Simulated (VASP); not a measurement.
Set up this calculation in VASP 6.6.1, as the native input.

```
Task                   : single point
Functional             : PBE
Potentials or basis    : VASP PAW PBE potentials, release 64 (K_sv, Nb_sv)
Cutoff                 : 500 eV
k mesh                 : 4 × 4 × 4
Occupations            : gaussian, width 0.1 eV
Spin                   : no spin polarisation
Dipole correction      : no
Further INCAR settings : ALGO = Normal; EDIFF = 1e-06; NBANDS = 32
```

The structure of KNb3 lies in POSCAR:

```
KNb3
1.0
    4.2595298900      0.0000000000      0.0000000000
    0.0000000000      4.2595298900      0.0000000000
    0.0000000000      0.0000000000      4.2595298900
K Nb
1 3
Direct
    0.0000000000      0.0000000000      0.0000000000
    0.0000000000      0.5000000000      0.5000000000
    0.5000000000      0.0000000000      0.5000000000
    0.5000000000      0.5000000000      0.0000000000
```

The cell was generated, and may not be a known phase.

The input as run:

INCAR

```
PREC = Accurate ; ENCUT = 500
EDIFF = 1E-6 ; ISMEAR = 0
SIGMA = 0.1 ; LREAL = F
LASPH = T ; NELM = 120
ALGO = Normal ; ISIF = 2
LWAVE = F ; LCHARG = F
GGA = PE ; NBANDS = 32
GGA_COMPAT = F
```

KPOINTS

```
Automatic mesh
0
Gamma
  4 4 4
```

Potentials or basis: VASP PAW PBE potentials, release 64 (K_sv, Nb_sv).

The run is started by

```console
$ cat potpaw_PBE.64/K_sv/POTCAR potpaw_PBE.64/Nb_sv/POTCAR > POTCAR
$ mpirun -np 1 vasp_std > vasp.out
```

Results of the run:

| Property | Result |
| --- | --- |
| Pressure | 8.1 GPa |
| Band gap on the k mesh | zero (bands 24 and 25 overlap by 1.33 eV) |

Caveat: the k points lie up to 0.37 Å⁻¹ apart, too coarse for converged energies and pressures of a metal.

Run time: 41 s on 1 thread of Intel(R) Xeon(R) Processor (Emerald Rapids), on a shared host, peak memory 0.17 GiB.
